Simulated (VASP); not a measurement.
A run of VASP 6.6.1 is set up as follows.

File INCAR:

```
  ALGO = Normal
  EDIFF = 1E-6
  ENCUT = 400
  GGA = PE
  GGA_COMPAT = F
  ISIF = 2
  ISMEAR = -1
  LASPH = T
  LCHARG = T
  LELF = T
  LREAL = Auto
  LVHAR = T
  LWAVE = F
  NBANDS = 168
  NELECT = 291.0
  NELM = 120
  PREC = Accurate
  SIGMA = 0.01
```

The input KPOINTS:

```
Automatic mesh
0
Gamma
  1 1 1
  0.25 0.25 0.25
```

Contents of POSCAR:

```
Ga16SiAs16
1.0
   -5.6649742041      5.6649742041     -5.6649742041
    5.6649742041      5.6649742041      5.6649742041
    5.6649742041     -5.6649742041     -5.6649742041
Ga As Si
16 16 1
Direct
   -0.0013464005     -0.0001735467     -0.0025030033
    0.0020215527      0.2494850610      0.7506305540
    0.0021687878      0.5012481842      0.4990124761
   -0.0015303100      0.7480290818      0.2492500311
    0.2485846123     -0.0012316790      0.7500792033
    0.2491016259      0.2429748433      0.4924681974
    0.2485185665      0.5006511987      0.2481275515
    0.2394028623      0.7574566493      0.0069101026
    0.5003396137      0.0064939816      0.5069018444
    0.5003131392      0.2574729566      0.2558687757
    0.5006774250      0.4828074912     -0.0072416849
    0.5007298472      0.7432398218      0.7320904828
    0.7600710223      0.0167250883      0.2662675946
    0.7521353893      0.2505285943      0.0018104153
    0.7510300629      0.4933748932      0.7428519462
    0.7521724333      0.7522912138      0.5001131644
    0.0003786822      0.0000914151      0.7496269058
    0.0110449004      0.2591793169      0.5086430837
    0.0003454899      0.5002158969      0.2495349472
   -0.0117120052      0.7481998595     -0.0023366134
    0.2460163555     -0.0040910332      0.4996386669
    0.2460988384      0.2502933951      0.2454335396
    0.2530550642      0.5028645351     -0.0006630198
    0.2531665292      0.7499792278      0.7524508717
    0.5002002465      0.0088119645      0.2582507725
    0.5003183514      0.2404156801      0.0013008629
    0.5003471735      0.4915207041      0.7409655625
    0.5003254072      0.7518748552      0.4897421851
    0.7474739197     -0.0027110391     -0.0005600481
    0.7547182446      0.2500114946      0.7539351007
    0.7547633778      0.5044136630      0.4994885497
    0.7473786542      0.7500191941      0.2467810827
    0.4982116979      0.7490919276     -0.0017216592
```

Potentials or basis: VASP PAW PBE potentials, release 64 (Ga_d, As, Si).

The run is started by

```sh
$ cat potpaw_PBE.64/Ga_d/POTCAR potpaw_PBE.64/As/POTCAR potpaw_PBE.64/Si/POTCAR > POTCAR
$ mpirun -np 1 vasp_std > vasp.out
```

**Question.** Estimate the largest force.

**Answer.** 0.014 eV/Å.

Forces in eV/Å, atoms in the order of the input:
```
Ga  -0.001  0.001  0.004
Ga   0.000  0.002 -0.001
Ga  -0.001 -0.003  0.000
Ga  -0.002 -0.005 -0.003
Ga   0.004 -0.001  0.001
Ga  -0.005  0.002 -0.001
Ga   0.004 -0.004 -0.004
Ga   0.001 -0.001 -0.006
Ga   0.004 -0.002  0.000
Ga   0.002 -0.001 -0.003
Ga   0.002  0.002  0.006
Ga   0.002 -0.007 -0.002
Ga  -0.004 -0.005  0.009
Ga   0.004 -0.001 -0.002
Ga   0.002 -0.002 -0.001
Ga  -0.001  0.003  0.004
As  -0.009  0.011 -0.002
As  -0.005  0.002 -0.001
As  -0.008  0.011  0.002
As  -0.004 -0.004 -0.002
As  -0.003  0.000 -0.001
As   0.001 -0.004  0.003
As   0.000  0.004  0.003
As  -0.004  0.003 -0.001
As  -0.009  0.000 -0.001
As   0.002  0.000  0.000
As   0.008 -0.001  0.000
As   0.004  0.002  0.004
As   0.006 -0.005 -0.001
As   0.001  0.002  0.003
As   0.000  0.004 -0.001
As   0.004 -0.004 -0.002
Si   0.003  0.001 -0.004
```

Caveat: the k points lie up to 0.78 Å⁻¹ apart, too coarse for converged energies and pressures of a metal; the cell carries a net charge on a neutralising background, which shifts energy and pressure; an odd number of electrons without spin polarisation forces a metal; a magnetic or distorted state may lie lower.

The PBE single point behind this (33 atoms in its input) took 7.8 min of wall time on one MPI rank of Intel Xeon 8259CL. The host was shared, so the time is rough.
